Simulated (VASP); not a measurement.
Input of a VASP 6.6.1 run:

File INCAR:

```
SYSTEM = GdO
PREC = Accurate
ENCUT = 520
EDIFF = 1E-6
ISMEAR = 1
SIGMA = 0.05
LREAL = .False.
LASPH = .True.
NELM = 150
ALGO = Normal
ISIF = 2
LWAVE = .False.
LCHARG = .False.
MAGMOM = 0 0 7 0 0 0
LORBIT = 11
LSORBIT = .True.
GGA_COMPAT = .False.
LORBMOM = .True.
LMAXMIX = 6
GGA = PE
NBANDS = 36
```

File KPOINTS:

```
regular mesh
0
Gamma
  7 7 7
  0 0 0
```

The input POSCAR:

```
GdO
1.0
    0.0000000000      2.7000000000      2.7000000000
    2.7000000000      0.0000000000      2.7000000000
    2.7000000000      2.7000000000      0.0000000000
Gd O
1 1
Direct
    0.0000000000      0.0000000000      0.0000000000
    0.7500000000      0.7500000000      0.7500000000
```

Potentials or basis: VASP PAW PBE potentials, release 64 (Gd, O).

Run with:

```sh
$ cat potpaw_PBE.64/Gd/POTCAR potpaw_PBE.64/O/POTCAR > POTCAR
$ mpirun -np 1 vasp_ncl > vasp.out
```

Problem. Estimate the net moment.

Solution. 7.51 μB per cell.

Problem. Estimate the pressure.

Solution. -0.6 GPa.

Moments on the atoms (μB; x, y, z):
```
Gd   0.00  0.00  6.82
O    0.00  0.00 -0.02
```

Caveat: a cell with one magnetic atom can't hold antiferromagnetic order, which such compounds often take. The state reached can hang on the start; a lower one may exist.

The PBE single point with spin-orbit coupling behind this (2 atoms in its input) needed 24 min of wall time on one MPI rank of Intel Xeon 8259CL. The host was shared with other jobs, which can slow a run.
